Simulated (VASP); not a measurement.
# AlN in VASP: a series of runs

AlN is run at these levels: r2SCAN, PBE; tasks: single point.

Program: VASP 6.6.1. These are calculated values, not measurements. Logs are shortened: lines on timing, memory, paths and dates and some standing lists are left out, and cuts for length are marked.

### Step 1. The cell of the first run

The typed cell holds 8 atoms: a = 3.130 Å, b = 3.130 Å, c = 10.035 Å, α = 90.00°, β = 90.00°, γ = 120.00°.

### Step 2. Single point, r2SCAN

The input, POSCAR:

```
AlN
1.0
    3.1297569543      0.0000000304      0.0000000000
   -1.5648785043      2.7104490154      0.0000000000
    0.0000000000      0.0000000000     10.0348065900
Al N
4 4
Direct
    0.6671048057      0.3329323772      0.2500123903
    0.3329323772      0.6671048057      0.5000123903
    0.6671048057      0.3329323772      0.7500123903
    0.3329323772      0.6671048057      0.0000123903
    0.6639230877      0.3360397294      0.4399876097
    0.3360397294      0.6639230877      0.1899876097
    0.6639230877      0.3360397294      0.9399876097
    0.3360397294      0.6639230877      0.6899876097
```

The input, INCAR.step1:

```
SYSTEM = AlN
PREC = Accurate
ENCUT = 660
ISMEAR = -1
SIGMA = 0.01
LREAL = .FALSE.
LASPH = .TRUE.
NELM = 120
NBANDS = 26
GGA = PE
ALGO = Normal
EDIFF = 1E-5
LWAVE = .TRUE.
LCHARG = .FALSE.
GGA_COMPAT = .FALSE.
```

The input, INCAR.step2:

```
SYSTEM = AlN
PREC = Accurate
ENCUT = 660
EDIFF = 1E-6
ISMEAR = -1
SIGMA = 0.01
LREAL = .FALSE.
LASPH = .TRUE.
NELM = 120
ALGO = Normal
ISIF = 2
LWAVE = .FALSE.
LCHARG = .FALSE.
METAGGA = R2SCAN
LMIXTAU = .TRUE.
NBANDS = 26
ISTART = 1
GGA_COMPAT = .FALSE.
```

The input, KPOINTS:

```
Automatic mesh
0
Gamma
  2 2 1
  0.25 0.25 0.25
```

Potentials or basis: VASP PAW PBE potentials, release 64 (Al, N).

Command:

```bash
$ cat potpaw_PBE.64/Al/POTCAR potpaw_PBE.64/N/POTCAR > POTCAR
$ cp INCAR.step1 INCAR
$ mpirun -np 1 vasp_std > vasp.out
$ cp INCAR.step2 INCAR
$ mpirun -np 1 vasp_std > vasp.out
```

OUTCAR:

```text
SYSTEM = AlN
   PREC = Accurate
   ENCUT = 660
   EDIFF = 1E-6
   ISMEAR = -1
   LREAL = .FALSE.
   LASPH = .TRUE.
   NELM = 120
   ISIF = 2
   METAGGA = R2SCAN
   ISTART = 1

 ion  position               nearest neighbor table
   1  0.667  0.333  0.250-   6 1.89   5 1.91   6 1.91   6 1.91   2 3.09   4 3.09   4 3.09   2 3.09
                             4 3.09   2 3.09
   2  0.333  0.667  0.500-   5 1.89   8 1.91   5 1.91   5 1.91   3 3.09   1 3.09   1 3.09   3 3.09
                             3 3.09   1 3.09
   3  0.667  0.333  0.750-   8 1.89   7 1.91   8 1.91   8 1.91   2 3.09   4 3.09   4 3.09   2 3.09
                             4 3.09   2 3.09
   4  0.333  0.667  0.000-   7 1.89   6 1.91   7 1.91   7 1.91   3 3.09   1 3.09   1 3.09   3 3.09
                             3 3.09   1 3.09
   5  0.664  0.336  0.440-   2 1.89   1 1.91   2 1.91   2 1.91
   6  0.336  0.664  0.190-   1 1.89   4 1.91   1 1.91   1 1.91
   7  0.664  0.336  0.940-   4 1.89   3 1.91   4 1.91   4 1.91
   8  0.336  0.664  0.690-   3 1.89   2 1.91   3 1.91   3 1.91

  LATTYP: Found a hexagonal cell.
 ALAT       =     3.1297569543
 C/A-ratio  =     3.2062574623

  Lattice vectors:

 A1 = (   3.1297569543,   0.0000000304,   0.0000000000)
 A2 = (  -1.5648785043,   2.7104490154,   0.0000000000)
 A3 = (   0.0000000000,   0.0000000000,  10.0348065900)

Analysis of symmetry for initial positions (statically):
=====================================================================
 Subroutine PRICEL returns following result:

  LATTYP: Found a hexagonal cell.
 ALAT       =     3.1297569543
 C/A-ratio  =     1.6031287312

  Lattice vectors:

 A1 = (   3.1297569543,   0.0000000304,   0.0000000000)
 A2 = (  -1.5648785043,   2.7104490154,   0.0000000000)
 A3 = (   0.0000000000,   0.0000000000,   5.0174032950)

   2 primitive cells build up your supercell.

 Routine SETGRP: Setting up the symmetry group for a
 hexagonal supercell.

 Subroutine GETGRP returns: Found  2 space group operations
 (whereof  1 operations were pure point group operations)
 out of a pool of 24 trial point group operations.

The static configuration has the point symmetry C_1 .
 The point group associated with its full space group is C_1h.

Analysis of symmetry for dynamics (positions and initial velocities):
=====================================================================
 Subroutine PRICEL returns following result:

  LATTYP: Found a hexagonal cell.
 ALAT       =     3.1297569543
 C/A-ratio  =     1.6031287312

  Lattice vectors:

 A1 = (   3.1297569543,   0.0000000304,   0.0000000000)
 A2 = (  -1.5648785043,   2.7104490154,   0.0000000000)
 A3 = (   0.0000000000,   0.0000000000,   5.0174032950)

   2 primitive cells build up your supercell.

 Routine SETGRP: Setting up the symmetry group for a
 hexagonal supercell.

 Subroutine GETGRP returns: Found  2 space group operations
 (whereof  1 operations were pure point group operations)
 out of a pool of 24 trial point group operations.

The dynamic configuration has the point symmetry C_1 .
 The point group associated with its full space group is C_1h.

 Subroutine INISYM returns: Found  2 space group operations
 (whereof  1 operations are pure point group operations),
 and found     2 'primitive' translations

----------------------------------------------------------------------------------------

                                     Primitive cell

  volume of cell :      42.5629

  direct lattice vectors                    reciprocal lattice vectors
     3.129756954  0.000000030  0.000000000     0.319513626  0.184471282  0.000000000
    -1.564878504  2.710449015  0.000000000    -0.000000004  0.368942558  0.000000000
     0.000000000  0.000000000  5.017403295     0.000000000  0.000000000  0.199306283

  length of vectors
     3.129756954  3.129756955  5.017403295     0.368942559  0.368942558  0.199306283

  position of ions in fractional coordinates (direct lattice)
     0.667104806  0.332932377  0.500024781
     0.332932377  0.667104806  0.000024781
     0.663923088  0.336039729  0.879975219
     0.336039729  0.663923088  0.379975219

  ion indices of the primitive-cell ions
   primitive index   ion index
                 1           1
                 2           2
                 3           5
                 4           6

----------------------------------------------------------------------------------------

 KPOINTS: Automatic mesh

Automatic generation of k-mesh.
 Grid dimensions read from file:
 generate k-points for:    2    2    1

 Generating k-lattice:

  Cartesian coordinates                     Fractional coordinates (reciprocal lattice)
     0.159756813  0.092235641  0.000000000     0.500000000  0.000000000  0.000000000
    -0.000000002  0.184471279  0.000000000    -0.000000000  0.500000000  0.000000000
     0.000000000  0.000000000  0.099653141     0.000000000  0.000000000  1.000000000

  Length of vectors
     0.184471279  0.184471279  0.099653141

  Shift w.r.t. Gamma in fractional coordinates (k-lattice)
     0.250000000  0.250000000  0.250000000

 Subroutine IBZKPT returns following result:
 ===========================================

 Found     14 irreducible k-points:

 Following reciprocal coordinates:
            Coordinates               Weight
  0.125000  0.125000  0.250000      2.000000
 -0.125000  0.250000  0.250000      4.000000
 -0.250000  0.125000  0.250000      4.000000
 -0.125000 -0.125000  0.250000      2.000000
 -0.375000  0.125000  0.250000      4.000000
 -0.125000 -0.250000  0.250000      4.000000
  0.250000 -0.375000  0.250000      4.000000
  0.375000 -0.125000  0.250000      4.000000
  0.125000  0.250000  0.250000      4.000000
 -0.250000  0.375000  0.250000      4.000000
 -0.375000 -0.375000  0.250000      2.000000
  0.375000  0.250000  0.250000      4.000000
 -0.250000 -0.375000  0.250000      4.000000
  0.375000  0.375000  0.250000      2.000000
   k-points           NKPTS =     14   k-points in BZ     NKDIM =     14   number of bands    NBANDS=     26
   number of dos      NEDOS =    301   number of ions     NIONS =      8
   total plane-waves  NPLWV =  65856
   dimension x,y,z NGX =    28 NGY =   28 NGZ =   84
   dimension x,y,z NGXF=    56 NGYF=   56 NGZF=  168
   ions per type =               4   4
   NGX,Y,Z   is equivalent  to a cutoff of  14.87, 14.87, 13.92 a.u.
   NGXF,Y,Z  is equivalent  to a cutoff of  29.75, 29.75, 27.83 a.u.
 SYSTEM =  AlN
   PREC   = accura    normal or accurate (medium, high low for compatibility)
   ISTART =      1    job   : 0-new  1-cont  2-samecut
   ICHARG =      0    charge: 1-file 2-atom 10-const
   ISPIN  =      1    spin polarized calculation?
   LNONCOLLINEAR =      F non collinear calculations
   LSORBIT =      F    spin-orbit coupling
   LASPH  =      T    aspherical Exc in radial PAW
   ENCUT  =  660.0 eV  48.51 Ry    6.96 a.u.   6.56  6.56 21.02*2*pi/ulx,y,z
   NELM   =    120;   NELMIN=  2; NELMDL=  0     # of ELM steps
   EDIFF  = 0.1E-05   stopping-criterion for ELM
   LREAL  =      F    real-space projection
   EDIFFG = 0.1E-04   stopping-criterion for IOM
   NSW    =      0    number of steps for IOM
   IBRION =     -1    ionic relax: 0-MD 1-quasi-New 2-CG
   NFREE  =      0    steps in history (QN), initial steepest desc. (CG)
   ISIF   =      2    stress and relaxation
   ISYM   =      2    0-nonsym 1-usesym 2-fastsym
   POTIM  = 0.5000    time-step for ionic-motion
   TEBEG  =    0.0;   TEEND  =   0.0 temperature during run
   PSTRESS=    0.0 pullay stress
   NELECT =      32.0000    total number of electrons
   NUPDOWN=      -1.0000    fix difference up-down
   EMIN   =  10.00;   EMAX   =-10.00  energy-range for DOS
   EFERMI =   0.00;   METHOD = LEGACY
   ISMEAR =    -1;   SIGMA  =   0.01  broadening in eV -4-tet -1-fermi 0-gaus
   EFERMI_NEDOS =   21; number of points for ismear=-14 and -15
   IALGO  =     38    algorithm
   IMIX   =      4    mixing-type and parameters
     AMIX     =   0.40;   BMIX     =  1.00
     AMIX_MAG =   1.60;   BMIX_MAG =  1.00
  volume/ion in A,a.u.               =      10.64        71.81
  Fermi-wavevector in a.u.,A,eV,Ry     =   1.181511  2.232733 18.993310  1.395969
  Thomas-Fermi vector in A             =   2.317783
   LORBIT       =      0    0 simple, 1 ext, 2 COOP (PROOUT), +10 PAW based schemes
   METAGGA = R2SCAN    functional components
   LHFCALC =     F    Hartree Fock is set to
   AEXX    =    0.0000 exact exchange contribution
   IVDW    =     0    specifies the selected vdW correction
   LEPSILON=     F    determine dielectric tensor
   LRPA    =     F    only Hartree local field effects (RPA)
 non-spin polarized calculation
  energy-cutoff  :      660.00
  volume of cell :       85.13
 maximum number of plane-waves:      3297
 NGX is ok and might be reduce to    28

 number of electron      31.9999998 magnetization

 Free energy of the ion-electron system (eV)
  ---------------------------------------------------
  ext. energy  EPLUGINS =         0.00000000
  ---------------------------------------------------
  free energy    TOTEN  =       -77.62402487 eV

  energy without entropy =      -77.62402487  energy(sigma->0) =      -77.62402487

 E-fermi :   5.5403     XC(G=0): -11.3316

 val. band max:        5.2863223096   @ k =  -0.1250  -0.1250   0.2500
 cond. band min:      11.6665816955   @ k =   0.3750   0.2500   0.2500
 fundamental gap:      6.3802593860
 Fermi energy:         5.5402886911

 k-point     1 :       0.1250    0.1250    0.2500
  band No.  band energies     occupation
      1      -9.5840      2.00000
      2      -9.1808      2.00000
      3      -8.5202      2.00000
      4      -7.9571      2.00000
      5       0.5180      2.00000
      6       1.3695      2.00000
[... 18 lines left out ...]
     25      17.8112      0.00000
     26      17.9108      0.00000
[... 354 lines left out ...]
      4      -7.7160      2.00000
      5       0.6202      2.00000
      6       0.7638      2.00000
[... 18 lines left out ...]
     25      17.7939      0.00000
     26      18.2063      0.00000

------------------------ aborting loop because EDIFF is reached ----------------------------------------

  FORCE on cell =-STRESS in cart. coord.  units (eV):
  Direction    XX          YY          ZZ          XY          YZ          ZX
  --------------------------------------------------------------------------------------
  -------------------------------------------------------------------------------------
  Total       -3.4391300     -3.9465168     -1.1627571     -0.4394098     -0.0017787     -0.0010269
  in kB      -64.7289130    -74.2785930    -21.8846044     -8.2702650     -0.0334780     -0.0193284
  external PRESSURE =     -53.6307035 kB  Pullay stress =       0.0000000 kB

 VOLUME and BASIS-vectors are now :
 -----------------------------------------------------------------------------
  energy-cutoff  :      660.00
  volume of cell :       85.13
      direct lattice vectors                 reciprocal lattice vectors
     3.129756954  0.000000030  0.000000000     0.319513626  0.184471282  0.000000000
    -1.564878504  2.710449015  0.000000000    -0.000000004  0.368942558  0.000000000
     0.000000000  0.000000000 10.034806590     0.000000000  0.000000000  0.099653141

 POSITION                                       TOTAL-FORCE (eV/Angst)
 -----------------------------------------------------------------------------------
      1.56688      0.90240      2.50883         0.114321     -0.067861      0.019897
     -0.00194      1.80815      5.01753        -0.115930      0.065074      0.019897
      1.56688      0.90240      7.52623         0.114321     -0.067861      0.019897
     -0.00194      1.80815      0.00012        -0.115930      0.065074      0.019897
      1.55206      0.91082      4.41519         0.186032     -0.105548     -0.019897
      0.01276      1.79953      1.90649        -0.184423      0.108335     -0.019897
      1.55206      0.91082      9.43259         0.186032     -0.105548     -0.019897
      0.01276      1.79953      6.92389        -0.184423      0.108335     -0.019897
 -----------------------------------------------------------------------------------
    total drift:                               -0.000003     -0.000005      0.030447

  FREE ENERGIE OF THE ION-ELECTRON SYSTEM (eV)
  ---------------------------------------------------
  free  energy   TOTEN  =       -77.6240248674 eV

  energy  without entropy=      -77.6240248674  energy(sigma->0) =      -77.62402487
```

It took 2.7 min on 1 thread of Intel Xeon 8481C, shared host; peak memory 0.27 GiB.

Results:

```
Free energy            : -77.6240 eV
Pressure               : -5.4 GPa
Largest force          : 0.215 eV/Å
Band gap on the k mesh : 6.38 eV
```

Forces on the atoms (eV/Å):
```
Al   0.114 -0.068  0.020
Al  -0.116  0.065  0.020
Al   0.114 -0.068  0.020
Al  -0.116  0.065  0.020
N    0.186 -0.106 -0.020
N   -0.184  0.108 -0.020
N    0.186 -0.106 -0.020
N   -0.184  0.108 -0.020
```

Caveat: the k points lie up to 0.58 Å⁻¹ apart; the PAW data sets were made with another functional, which shifts forces and pressure a little; a shifted mesh leaves out Γ, where band edges can lie. A k mesh can miss the band edges.

### Step 3. Single point, PBE

The input, INCAR:

```
  PREC = Accurate
  ENCUT = 600
  EDIFF = 1E-6
  ISMEAR = -1
  SIGMA = 0.01
  LREAL = False
  LASPH = True
  NELM = 120
  ALGO = Normal
  ISIF = 2
  LWAVE = False
  LCHARG = False
  GGA = PE
  NBANDS = 46
  GGA_COMPAT = False
```

The input, KPOINTS:

```
regular mesh
0
Gamma
  1 1 2
```

The input, POSCAR:

```
AlN
1.0
    6.2595139086      0.0000000608      0.0000000000
   -3.1297570086      5.4208980308      0.0000000000
    0.0000000000      0.0000000000      5.0174032950
Al N
8 8
Direct
    0.3335524029      0.1664661886      0.5000247806
    0.3335524029      0.6664661886      0.5000247806
    0.8335524029      0.1664661886      0.5000247806
    0.8335524029      0.6664661886      0.5000247806
    0.1664661886      0.3335524029      0.0000247806
    0.1664661886      0.8335524029      0.0000247806
    0.6664661886      0.3335524029      0.0000247806
    0.6664661886      0.8335524029      0.0000247806
    0.3319615438      0.1680198647      0.8799752194
    0.1680198647      0.3319615438      0.3799752194
    0.3319615438      0.6680198647      0.8799752194
    0.1680198647      0.8319615438      0.3799752194
    0.8319615438      0.1680198647      0.8799752194
    0.6680198647      0.3319615438      0.3799752194
    0.8319615438      0.6680198647      0.8799752194
    0.6680198647      0.8319615438      0.3799752194
```

Potentials or basis: VASP PAW PBE potentials, release 64 (Al, N).

Command:

```bash
$ cat potpaw_PBE.64/Al/POTCAR potpaw_PBE.64/N/POTCAR > POTCAR
$ mpirun -np 1 vasp_std > vasp.out
```

OUTCAR:

```text
PREC = Accurate
   ENCUT = 600
   EDIFF = 1E-6
   ISMEAR = -1
   LREAL = False
   LASPH = True
   NELM = 120
   ISIF = 2
   GGA = PE

 ion  position               nearest neighbor table
   1  0.334  0.166  0.500-  10 1.89   9 1.91  14 1.91  12 1.91   7 3.09   7 3.09   6 3.09   6 3.09
                             5 3.09   5 3.09   3 3.13   3 3.13   4 3.13   4 3.13   2 3.13   2 3.13
   2  0.334  0.666  0.500-  12 1.89  11 1.91  16 1.91  10 1.91   8 3.09   8 3.09   5 3.09   5 3.09
                             6 3.09   6 3.09   4 3.13   4 3.13   3 3.13   3 3.13   1 3.13   1 3.13
   3  0.834  0.166  0.500-  14 1.89  13 1.91  10 1.91  16 1.91   5 3.09   5 3.09   8 3.09   8 3.09
                             7 3.09   7 3.09   1 3.13   1 3.13   2 3.13   2 3.13   4 3.13   4 3.13
[... 319 lines left out ...]

 VOLUME and BASIS-vectors are now :
 -----------------------------------------------------------------------------
  energy-cutoff  :      600.00
  volume of cell :      170.25
      direct lattice vectors                 reciprocal lattice vectors
     6.259513909  0.000000061  0.000000000     0.159756813  0.092235641  0.000000000
    -3.129757009  5.420898031  0.000000000    -0.000000002  0.184471279  0.000000000
     0.000000000  0.000000000  5.017403295     0.000000000  0.000000000  0.199306283

 POSITION                                       TOTAL-FORCE (eV/Angst)
 -----------------------------------------------------------------------------------
      1.56688      0.90240      2.50883         0.111538     -0.066220     -0.428665
      0.00200      3.61285      2.50883         0.111538     -0.066220     -0.428665
      4.69663      0.90240      2.50883         0.111538     -0.066220     -0.428665
      3.13176      3.61285      2.50883         0.111538     -0.066220     -0.428665
     -0.00194      1.80815      0.00012        -0.113117      0.063485     -0.428665
     -1.56682      4.51860      0.00012        -0.113117      0.063485     -0.428665
[... 8 lines left out ...]
      3.11694      3.62127      4.41519         0.186158     -0.105655      0.428665
      1.57764      4.50998      1.90649        -0.184579      0.108390      0.428665
 -----------------------------------------------------------------------------------
    total drift:                               -0.000012     -0.000021      0.002075

  FREE ENERGIE OF THE ION-ELECTRON SYSTEM (eV)
  ---------------------------------------------------
  free  energy   TOTEN  =      -114.1673819361 eV

  energy  without entropy=     -114.1673819361  energy(sigma->0) =     -114.16738194
```

OSZICAR:

```text
N       E                     dE             d eps       ncg     rms          rms(c)
DAV:   1     0.280958585374E+03    0.28096E+03   -0.32332E+04   184   0.141E+03
DAV:   2    -0.106887177880E+03   -0.38785E+03   -0.36572E+03   236   0.273E+02
DAV:   3    -0.134893589034E+03   -0.28006E+02   -0.27777E+02   232   0.805E+01
DAV:   4    -0.135256221799E+03   -0.36263E+00   -0.36204E+00   216   0.992E+00
DAV:   5    -0.135262358888E+03   -0.61371E-02   -0.61337E-02   218   0.121E+00    0.252E+01
DAV:   6    -0.114139960687E+03    0.21122E+02   -0.82749E+01   218   0.360E+01    0.859E+00
DAV:   7    -0.114184481711E+03   -0.44521E-01   -0.30916E+00   216   0.747E+00    0.606E+00
DAV:   8    -0.114192074406E+03   -0.75927E-02   -0.42026E-01   202   0.367E+00    0.125E+00
DAV:   9    -0.114165317880E+03    0.26757E-01   -0.10449E-01   224   0.125E+00    0.562E-01
DAV:  10    -0.114167663872E+03   -0.23460E-02   -0.15634E-02   216   0.516E-01    0.279E-01
DAV:  11    -0.114167375184E+03    0.28869E-03   -0.11614E-03   216   0.143E-01    0.785E-02
DAV:  12    -0.114167385566E+03   -0.10381E-04   -0.33768E-05   208   0.304E-02    0.186E-02
DAV:  13    -0.114167382096E+03    0.34692E-05   -0.53752E-05   216   0.298E-02    0.101E-02
DAV:  14    -0.114167381936E+03    0.16033E-06   -0.18817E-06   160   0.651E-03
   1 F= -.11416738E+03 E0= -.11416738E+03  d E =-.177016E-13
```

stdout:

```text
POSCAR found type information on POSCAR AlN
 POSCAR found :  2 types and      16 ions
 scaLAPACK will be used
 LDA part: xc-table for (Slater+PW92), standard interpolation
 POSCAR, INCAR and KPOINTS ok, starting setup
 FFT: planning ... GRIDC
 FFT: planning ... GRID_SOFT
 FFT: planning ... GRID
 WAVECAR not read
 entering main loop
```

It took 33 s on 1 thread of Intel Xeon 8481C, shared host; peak memory 0.29 GiB.

What came out:

* Free energy: -114.1674 eV
* Pressure: 0.7 GPa
* Largest force: 0.479 eV/Å
* Band gap on the k mesh: 4.00 eV

Forces in eV/Å, atoms in the order of the input:
```
Al   0.112 -0.066 -0.429
Al   0.112 -0.066 -0.429
Al   0.112 -0.066 -0.429
Al   0.112 -0.066 -0.429
Al  -0.113  0.063 -0.429
Al  -0.113  0.063 -0.429
Al  -0.113  0.063 -0.429
Al  -0.113  0.063 -0.429
N    0.186 -0.106  0.429
N   -0.185  0.108  0.429
N    0.186 -0.106  0.429
N   -0.185  0.108  0.429
N    0.186 -0.106  0.429
N   -0.185  0.108  0.429
N    0.186 -0.106  0.429
N   -0.185  0.108  0.429
```

Caveat: the k points lie up to 1.16 Å⁻¹ apart.
